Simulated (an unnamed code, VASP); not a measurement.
## Pb in VASP and in the unnamed code

```
Pb
1.0
     3.48000    0.01740    0.01740
    -1.72493    3.00507    0.00637
     0.02795    0.02795    5.59000
Pb
2
Direct
  0.33333 0.66667 0.25000
  0.66667 0.33333 0.75000
```

Change from the starting cell: equal xy, yz and zx shear strains of +1 %, crystal datasets.

Alike in both runs: task electric field gradients; functional PBE; k mesh 12 × 12 × 7; occupations fermi-dirac, width 0.05 eV; no spin polarisation.

|  | VASP | unnamed code |
| --- | --- | --- |
| version | VASP 6.6.1 | unnamed code |
| potentials or method | VASP PAW PBE potentials, release 64 (Pb_d), cutoff 520 eV | all-electron PAW with datasets made for the crystal, scalar-relativistic |

```tsv
	VASP	unnamed code	unnamed code less VASP
pressure (GPa)	3.9	4.0	+0.07
traceless stress, the component that is largest in VASP (GPa)	0.20	0.18	-0.026
size of Vzz on the site where it differs most (V/Å²)	15.5	14.9	-0.60
```

The unnamed code ran all-electron here, and VASP with PAW potentials.

Spin-orbit coupling is off throughout.

Cost of the runs:

|  | VASP | unnamed code |
| --- | --- | --- |
| wall time | not given | 50 s |
| run on | 1 core | 1 thread |
| processor | Intel Xeon Platinum 8488C (Sapphire Rapids) | Intel Xeon Platinum 8488C (Sapphire Rapids) |
| launch command | `mpirun -np 1 vasp_std > vasp.out` | `dft run input.yaml --threads 1 --pin off --max-ram 3072MiB --backend cpu --events-out ev --progress --plain --runs-dir out` |

Each run was timed once on a shared host, so it is rough. A time includes anything else that the run computed. The unnamed code was a development build. These times show the scale of the cost.
